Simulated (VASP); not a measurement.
A run of VASP 6.6.1 is set up as follows.

Contents of INCAR:

```
PREC = Accurate ; ENCUT = 600
EDIFF = 1E-6 ; ISMEAR = 0
SIGMA = 0.05 ; LREAL = F
LASPH = T ; NELM = 120
ALGO = Normal ; ISIF = 2
LWAVE = F ; LCHARG = F
GGA = PE ; NBANDS = 11
GGA_COMPAT = F
```

KPOINTS

```
Automatic mesh
0
Gamma
  10 10 10
```

The input POSCAR:

```
C
1.0
    0.0000000000      1.7856483336      1.7856483336
    1.7856483336      0.0000000000      1.7856483336
    1.7856483336      1.7856483336      0.0000000000
C
2
Direct
    0.7500000000      0.7500000000      0.7500000000
    0.5000000000      0.5000000000      0.5000000000
```

Potentials or basis: VASP PAW PBE potentials, release 64 (C).

The run is started by

```console
$ cat potpaw_PBE.64/C/POTCAR > POTCAR
$ mpirun -np 1 vasp_std > vasp.out
```

(1) Predict the pressure.

(2) What does it give for the band gap on the k mesh?

## Answers

(1) 0.1 GPa.

(2) 4.16 eV (least direct gap 5.58 eV).

Timing: the PBE single point behind this (2 atoms in its input) took 5.2 s of wall time on one MPI rank of Intel Xeon (Emerald Rapids). The host was shared, so the time is rough.
